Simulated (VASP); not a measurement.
Input of a VASP 6.6.1 run:

File INCAR:

```
SYSTEM = Cd2HgTe3
ALGO     = Normal         ! electronic algorithm
EDIFF    = 1E-6           ! SCF threshold, eV
ENCUT    = 500            ! plane-wave cutoff, eV
GGA      = PE             ! functional
GGA_COMPAT= .False.      
ISIF     = 2              ! what is computed and relaxed
ISMEAR   = 1              ! smearing method
LASPH    = .True.         ! aspherical terms in the spheres
LCHARG   = .True.         ! write CHGCAR
LELF     = .True.         ! ELF
LREAL    = .False.        ! projectors in reciprocal space
LVHAR    = .True.       
LWAVE    = .False.        ! write WAVECAR
NBANDS   = 36             ! bands
NELM     = 120            ! most SCF steps
PREC     = Accurate       ! precision mode
SIGMA    = 0.15           ! smearing width, eV
```

File KPOINTS:

```
k-points
0
Gamma
  12 12 4
  0 0 0
```

Contents of POSCAR:

```
Cd2HgTe3
1.0
    4.6905746021      0.0000000000      0.0000000000
   -2.3452873010      4.0621567638      0.0000000000
    0.0000000000      0.0000000000     11.4735159757
Cd Hg Te
2 1 3
Direct
    0.0000000000      0.0000000000      0.0005440980
    0.6666666667      0.3333333333      0.3333694205
    0.3333333333      0.6666666667      0.6667297729
    0.0000000000      0.0000000000      0.7506537272
    0.3333333333      0.6666666667      0.4156462205
    0.6666666667      0.3333333333      0.0830577609
```

Potentials or basis: VASP PAW PBE potentials, release 64 (Cd, Hg, Te).

Command:

```sh
$ cat potpaw_PBE.64/Cd/POTCAR potpaw_PBE.64/Hg/POTCAR potpaw_PBE.64/Te/POTCAR > POTCAR
$ mpirun -np 1 vasp_std > vasp.out
```

**Question.** Estimate the largest force.

**Answer.** 0.004 eV/Å.

**Question.** Predict the pressure.

**Answer.** 0.1 GPa.

**Question.** What does it give for the band gap on the k mesh?

**Answer.** Zero (filled and empty bands touch).

Forces in eV/Å, atoms in the order of the input:
```
Cd   0.000  0.000  0.001
Cd   0.000  0.000  0.000
Hg   0.000  0.000 -0.003
Te   0.000  0.000 -0.002
Te   0.000  0.000  0.004
Te   0.000  0.000  0.000
```

Caveat: semilocal functionals underestimate gaps, and a narrow one can read as zero; spin-orbit coupling is left out, which moves the levels of the heavy elements.

Time and hardware: a run of the PBE single point behind this (6 atoms in its input) needed 6.7 min of wall time on one MPI rank of Intel Xeon. The host was shared, so the time is rough.
